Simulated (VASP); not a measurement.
# BaTiO3 (Pm-3m) in VASP: single point with r2SCAN

Aim: the single point of BaTiO3 with r2SCAN.

Program: VASP 6.6.1. These are calculated values, not measurements. Logs are shortened: lines on timing, memory, paths and dates and some standing lists are left out, and cuts for length are marked.

## (1) The cell of the first run

The structure is cubic, space group Pm-3m (No. 221). Conventional cell: a = 3.994 Å, b = 3.994 Å, c = 3.994 Å, α = 90.00°, β = 90.00°, γ = 90.00°. Within 3.7 Å of Ba (site symmetry m-3m) lie 12 O at 2.82 Å and 8 Ti at 3.46 Å. Ti (site symmetry m-3m) has 6 O at 2.00 Å within 2.6 Å. O (site symmetry 4/mmm) has 2 Ti at 2.00 Å within 2.6 Å.

## (2) Single point, r2SCAN

Input file POSCAR:

```
BaTiO3
1.0
    3.9940959633      0.0000000000      0.0000000000
    0.0000000000      3.9940959633      0.0000000000
    0.0000000000      0.0000000000      3.9940959633
Ba Ti O
1 1 3
Direct
    0.5000000000      0.5000000000      0.5000000000
    0.0000000000      0.0000000000      0.0000000000
    0.5000000000      0.0000000000      0.0000000000
    0.0000000000      0.5000000000      0.0000000000
    0.0000000000      0.0000000000      0.5000000000
```

Input file INCAR.step1:

```
SYSTEM = BaTiO3
  ALGO = Normal
  EDIFF = 1E-5
  ENCUT = 660
  GGA = PE
  GGA_COMPAT = .FALSE.
  ISMEAR = 0
  LASPH = .TRUE.
  LCHARG = .FALSE.
  LREAL = .FALSE.
  LWAVE = .TRUE.
  NBANDS = 28
  NELM = 120
  PREC = Accurate
  SIGMA = 0.01
```

Input file INCAR.step2:

```
SYSTEM = BaTiO3
  ALGO = Normal
  EDIFF = 1E-6
  ENCUT = 660
  GGA_COMPAT = .FALSE.
  ISIF = 2
  ISMEAR = 0
  ISTART = 1
  LASPH = .TRUE.
  LCHARG = .FALSE.
  LMIXTAU = .TRUE.
  LREAL = .FALSE.
  LWAVE = .FALSE.
  METAGGA = R2SCAN
  NBANDS = 28
  NELM = 120
  PREC = Accurate
  SIGMA = 0.01
```

Input file KPOINTS:

```
k-points
0
G
  6 6 6
  0 0 0
```

Potentials or basis: VASP PAW PBE potentials, release 64 (Ba_sv, Ti_sv, O).

Started as:

```bash
cat potpaw_PBE.64/Ba_sv/POTCAR potpaw_PBE.64/Ti_sv/POTCAR potpaw_PBE.64/O/POTCAR > POTCAR
cp INCAR.step1 INCAR
mpirun -np 1 vasp_std > vasp.out
cp INCAR.step2 INCAR
mpirun -np 1 vasp_std > vasp.out
```

OUTCAR:

```text
SYSTEM = BaTiO3
   EDIFF = 1E-6
   ENCUT = 660
   ISIF = 2
   ISMEAR = 0
   ISTART = 1
   LASPH = .TRUE.
   LREAL = .FALSE.
   METAGGA = R2SCAN
   NELM = 120
   PREC = Accurate

 ion  position               nearest neighbor table
   1  0.500  0.500  0.500-   3 2.82   4 2.82   5 2.82   3 2.82   4 2.82   3 2.82   5 2.82   3 2.82
                             4 2.82   5 2.82   4 2.82   5 2.82   2 3.46   2 3.46   2 3.46   2 3.46
   2  0.000  0.000  0.000-   3 2.00   4 2.00   5 2.00   5 2.00   4 2.00   3 2.00   1 3.46   1 3.46
                             1 3.46   1 3.46   1 3.46   1 3.46   1 3.46   1 3.46
   3  0.500  0.000  0.000-   2 2.00   2 2.00   1 2.82   1 2.82   1 2.82   1 2.82
   4  0.000  0.500  0.000-   2 2.00   2 2.00   1 2.82   1 2.82   1 2.82   1 2.82
   5  0.000  0.000  0.500-   2 2.00   2 2.00   1 2.82   1 2.82   1 2.82   1 2.82

  LATTYP: Found a simple cubic cell.
 ALAT       =     3.9940959633

  Lattice vectors:

 A1 = (   3.9940959633,   0.0000000000,   0.0000000000)
 A2 = (   0.0000000000,   3.9940959633,   0.0000000000)
 A3 = (   0.0000000000,   0.0000000000,   3.9940959633)

Analysis of symmetry for initial positions (statically):
=====================================================================
 Subroutine PRICEL returns:
 Original cell was already a primitive cell.

 Routine SETGRP: Setting up the symmetry group for a
 simple cubic supercell.

 Subroutine GETGRP returns: Found 48 space group operations
 (whereof 48 operations were pure point group operations)
 out of a pool of 48 trial point group operations.

The static configuration has the point symmetry O_h .

Analysis of symmetry for dynamics (positions and initial velocities):
=====================================================================
 Subroutine PRICEL returns:
 Original cell was already a primitive cell.

 Routine SETGRP: Setting up the symmetry group for a
 simple cubic supercell.

 Subroutine GETGRP returns: Found 48 space group operations
 (whereof 48 operations were pure point group operations)
 out of a pool of 48 trial point group operations.

The dynamic configuration has the point symmetry O_h .

 Subroutine INISYM returns: Found 48 space group operations
 (whereof 48 operations are pure point group operations),
 and found     1 'primitive' translations

----------------------------------------------------------------------------------------

                                     Primitive cell

  volume of cell :      63.7170

  direct lattice vectors                    reciprocal lattice vectors
     3.994095963  0.000000000  0.000000000     0.250369548  0.000000000  0.000000000
     0.000000000  3.994095963  0.000000000     0.000000000  0.250369548  0.000000000
     0.000000000  0.000000000  3.994095963     0.000000000  0.000000000  0.250369548

  length of vectors
     3.994095963  3.994095963  3.994095963     0.250369548  0.250369548  0.250369548

  position of ions in fractional coordinates (direct lattice)
     0.500000000  0.500000000  0.500000000
     0.000000000  0.000000000  0.000000000
     0.500000000  0.000000000  0.000000000
     0.000000000  0.500000000  0.000000000
     0.000000000  0.000000000  0.500000000

  ion indices of the primitive-cell ions
   primitive index   ion index
                 1           1
                 2           2
                 3           3
                 4           4
                 5           5

----------------------------------------------------------------------------------------

 KPOINTS: k-points

Automatic generation of k-mesh.
 Grid dimensions read from file:
 generate k-points for:    6    6    6

 Generating k-lattice:

  Cartesian coordinates                     Fractional coordinates (reciprocal lattice)
     0.041728258  0.000000000  0.000000000     0.166666667  0.000000000  0.000000000
     0.000000000  0.041728258  0.000000000     0.000000000  0.166666667  0.000000000
     0.000000000  0.000000000  0.041728258     0.000000000  0.000000000  0.166666667

  Length of vectors
     0.041728258  0.041728258  0.041728258

  Shift w.r.t. Gamma in fractional coordinates (k-lattice)
     0.000000000  0.000000000  0.000000000

 Subroutine IBZKPT returns following result:
 ===========================================

 Found     20 irreducible k-points:

 Following reciprocal coordinates:
            Coordinates               Weight
  0.000000  0.000000  0.000000      1.000000
  0.166667  0.000000  0.000000      6.000000
  0.333333  0.000000  0.000000      6.000000
  0.500000  0.000000  0.000000      3.000000
  0.166667  0.166667  0.000000     12.000000
  0.333333  0.166667  0.000000     24.000000
[... 12 lines left out ...]
  0.500000  0.500000  0.333333      6.000000
  0.500000  0.500000  0.500000      1.000000
   k-points           NKPTS =     20   k-points in BZ     NKDIM =     20   number of bands    NBANDS=     28
   number of dos      NEDOS =    301   number of ions     NIONS =      5
   total plane-waves  NPLWV =  46656
   dimension x,y,z NGX =    36 NGY =   36 NGZ =   36
   dimension x,y,z NGXF=    72 NGYF=   72 NGZF=   72
   ions per type =               1   1   3
   NGX,Y,Z   is equivalent  to a cutoff of  14.98, 14.98, 14.98 a.u.
   NGXF,Y,Z  is equivalent  to a cutoff of  29.97, 29.97, 29.97 a.u.
 SYSTEM =  BaTiO3
   PREC   = accura    normal or accurate (medium, high low for compatibility)
   ISTART =      1    job   : 0-new  1-cont  2-samecut
   ICHARG =      0    charge: 1-file 2-atom 10-const
   ISPIN  =      1    spin polarized calculation?
   LNONCOLLINEAR =      F non collinear calculations
   LSORBIT =      F    spin-orbit coupling
   LASPH  =      T    aspherical Exc in radial PAW
   ENCUT  =  660.0 eV  48.51 Ry    6.96 a.u.   8.37  8.37  8.37*2*pi/ulx,y,z
   NELM   =    120;   NELMIN=  2; NELMDL=  0     # of ELM steps
   EDIFF  = 0.1E-05   stopping-criterion for ELM
   LREAL  =      F    real-space projection
   EDIFFG = 0.1E-04   stopping-criterion for IOM
   NSW    =      0    number of steps for IOM
   IBRION =     -1    ionic relax: 0-MD 1-quasi-New 2-CG
   NFREE  =      0    steps in history (QN), initial steepest desc. (CG)
   ISIF   =      2    stress and relaxation
   ISYM   =      2    0-nonsym 1-usesym 2-fastsym
   POTIM  = 0.5000    time-step for ionic-motion
   TEBEG  =    0.0;   TEEND  =   0.0 temperature during run
   PSTRESS=    0.0 pullay stress
   NELECT =      40.0000    total number of electrons
   NUPDOWN=      -1.0000    fix difference up-down
   EMIN   =  10.00;   EMAX   =-10.00  energy-range for DOS
   EFERMI =   0.00;   METHOD = LEGACY
   ISMEAR =     0;   SIGMA  =   0.01  broadening in eV -4-tet -1-fermi 0-gaus
   EFERMI_NEDOS =   21; number of points for ismear=-14 and -15
   IALGO  =     38    algorithm
   IMIX   =      4    mixing-type and parameters
     AMIX     =   0.40;   BMIX     =  1.00
     AMIX_MAG =   1.60;   BMIX_MAG =  1.00
  volume/ion in A,a.u.               =      12.74        86.00
  Fermi-wavevector in a.u.,A,eV,Ry     =   1.401769  2.648959 26.734839  1.964955
  Thomas-Fermi vector in A             =   2.524597
   LORBIT       =      0    0 simple, 1 ext, 2 COOP (PROOUT), +10 PAW based schemes
   METAGGA = R2SCAN    functional components
   LHFCALC =     F    Hartree Fock is set to
   AEXX    =    0.0000 exact exchange contribution
   IVDW    =     0    specifies the selected vdW correction
   LEPSILON=     F    determine dielectric tensor
   LRPA    =     F    only Hartree local field effects (RPA)
 non-spin polarized calculation
 Gauss-broadening in eV      SIGMA  =   0.01
  energy-cutoff  :      660.00
  volume of cell :       63.72
 maximum number of plane-waves:      2470
 NGX is ok and might be reduce to    36

 number of electron      39.9999999 magnetization

 Free energy of the ion-electron system (eV)
  ---------------------------------------------------
  ext. energy  EPLUGINS =         0.00000000
  ---------------------------------------------------
  free energy    TOTEN  =       -74.24404718 eV

  energy without entropy =      -74.24404718  energy(sigma->0) =      -74.24404718

 E-fermi :   3.7448     XC(G=0): -11.9538

 val. band max:        3.5777252476   @ k =   0.5000   0.5000   0.5000
 cond. band min:       5.7275350242   @ k =   0.0000   0.0000   0.0000
 fundamental gap:      2.1498097766
 Fermi energy:         3.7448109255

 k-point     1 :       0.0000    0.0000    0.0000
  band No.  band energies     occupation
      1     -55.2754      2.00000
      2     -30.4370      2.00000
      3     -30.4370      2.00000
      4     -30.4370      2.00000
      5     -21.8765      2.00000
      6     -14.2961      2.00000
[... 20 lines left out ...]
     27       9.1906      0.00000
     28      11.9658      0.00000

 k-point     2 :       0.1667    0.0000    0.0000
  band No.  band energies     occupation
      1     -55.2751      2.00000
      2     -30.4521      2.00000
      3     -30.4365      2.00000
      4     -30.4365      2.00000
      5     -21.8437      2.00000
      6     -14.3186      2.00000
[... 20 lines left out ...]
     27       9.7447      0.00000
     28      12.6242      0.00000

 k-point     3 :       0.3333    0.0000    0.0000
  band No.  band energies     occupation
      1     -55.2745      2.00000
      2     -30.4819      2.00000
      3     -30.4355      2.00000
      4     -30.4355      2.00000
      5     -21.7766      2.00000
      6     -14.4501      2.00000
[... 20 lines left out ...]
     27      11.0497      0.00000
     28      12.5746      0.00000

 k-point     4 :       0.5000    0.0000    0.0000
  band No.  band energies     occupation
      1     -55.2742      2.00000
      2     -30.4967      2.00000
      3     -30.4350      2.00000
      4     -30.4350      2.00000
      5     -21.7422      2.00000
      6     -14.5366      2.00000
[... 20 lines left out ...]
     27      11.8735      0.00000
     28      12.4928      0.00000

 k-point     5 :       0.1667    0.1667    0.0000
  band No.  band energies     occupation
      1     -55.2748      2.00000
      2     -30.4518      2.00000
      3     -30.4512      2.00000
      4     -30.4360      2.00000
      5     -21.8138      2.00000
      6     -14.2970      2.00000
[... 20 lines left out ...]
     27      10.2734      0.00000
     28      12.7433      0.00000

 k-point     6 :       0.3333    0.1667    0.0000
  band No.  band energies     occupation
      1     -55.2742      2.00000
      2     -30.4811      2.00000
      3     -30.4503      2.00000
      4     -30.4350      2.00000
      5     -21.7527      2.00000
      6     -14.3517      2.00000
[... 339 lines left out ...]
      5     -21.6448      2.00000
      6     -13.8250      2.00000
[... 20 lines left out ...]
     27      12.1097      0.00000
     28      12.1499      0.00000

 k-point    18 :       0.5000    0.3333    0.3333
  band No.  band energies     occupation
      1     -55.2725      2.00000
      2     -30.4921      2.00000
      3     -30.4772      2.00000
      4     -30.4768      2.00000
      5     -21.6246      2.00000
      6     -13.7269      2.00000
[... 20 lines left out ...]
     27      12.0076      0.00000
     28      12.0077      0.00000

 k-point    19 :       0.5000    0.5000    0.3333
  band No.  band energies     occupation
      1     -55.2723      2.00000
      2     -30.4914      2.00000
      3     -30.4914      2.00000
      4     -30.4764      2.00000
      5     -21.6060      2.00000
      6     -13.5636      2.00000
[... 20 lines left out ...]
     27      11.6866      0.00000
     28      11.7455      0.00000

 k-point    20 :       0.5000    0.5000    0.5000
  band No.  band energies     occupation
      1     -55.2720      2.00000
      2     -30.4908      2.00000
      3     -30.4908      2.00000
      4     -30.4907      2.00000
      5     -21.5884      2.00000
      6     -13.4125      2.00000
[... 20 lines left out ...]
     27      11.7457      0.00000
     28      11.7457      0.00000

------------------------ aborting loop because EDIFF is reached ----------------------------------------

  FORCE on cell =-STRESS in cart. coord.  units (eV):
  Direction    XX          YY          ZZ          XY          YZ          ZX
  --------------------------------------------------------------------------------------
  -------------------------------------------------------------------------------------
  Total        0.7295153      0.7295153      0.7295153     -0.0000000     -0.0000000      0.0000000
  in kB       18.3438093     18.3438093     18.3438093     -0.0000000     -0.0000000      0.0000000
  external PRESSURE =      18.3438093 kB  Pullay stress =       0.0000000 kB

 VOLUME and BASIS-vectors are now :
 -----------------------------------------------------------------------------
  energy-cutoff  :      660.00
  volume of cell :       63.72
      direct lattice vectors                 reciprocal lattice vectors
     3.994095963  0.000000000  0.000000000     0.250369548  0.000000000  0.000000000
     0.000000000  3.994095963  0.000000000     0.000000000  0.250369548  0.000000000
     0.000000000  0.000000000  3.994095963     0.000000000  0.000000000  0.250369548

 POSITION                                       TOTAL-FORCE (eV/Angst)
 -----------------------------------------------------------------------------------
      1.99705      1.99705      1.99705         0.000000      0.000000      0.000000
      0.00000      0.00000      0.00000         0.000000      0.000000      0.000000
      1.99705      0.00000      0.00000         0.000000      0.000000      0.000000
      0.00000      1.99705      0.00000         0.000000      0.000000      0.000000
      0.00000      0.00000      1.99705         0.000000      0.000000      0.000000
 -----------------------------------------------------------------------------------
    total drift:                                0.000000      0.000000     -0.000000

  FREE ENERGIE OF THE ION-ELECTRON SYSTEM (eV)
  ---------------------------------------------------
  free  energy   TOTEN  =       -74.2440471822 eV

  energy  without entropy=      -74.2440471822  energy(sigma->0) =      -74.24404718
```

Wall time 3.3 min (1 thread of Intel Xeon 8481C, shared host); peak memory 0.24 GiB.

What came out:

```
Free energy            : -74.2440 eV
Pressure               : 1.8 GPa
Band gap on the k mesh : 2.15 eV (least direct gap 2.30 eV)
```

Levels at points of the mesh, in eV from the valence-band top:
```
           k point  band 16  band 17  band 18  band 19  band 20  band 21  band 22  band 23  band 24  band 25
(0.00, 0.00, 0.00)    -1.13    -1.13    -0.15    -0.15    -0.15     2.15     2.15     2.15     4.22     4.22
(0.50, 0.00, 0.00)    -1.94    -1.83    -1.83    -0.75    -0.75     2.30     3.88     3.88     4.22     6.37
(0.50, 0.50, 0.00)    -2.70    -1.78    -0.88    -0.88    -0.09     3.89     3.89     4.34     5.14     8.17
(0.50, 0.50, 0.50)    -2.42    -2.42     0.00     0.00     0.00     4.58     4.58     4.58     7.45     7.45
```

Caveat: the PAW data sets were made with another functional, which shifts forces and pressure a little; spin-orbit coupling is left out, which moves the levels of the heavy elements. r2SCAN opens gaps a little over a GGA but as a rule still falls short of measured ones.
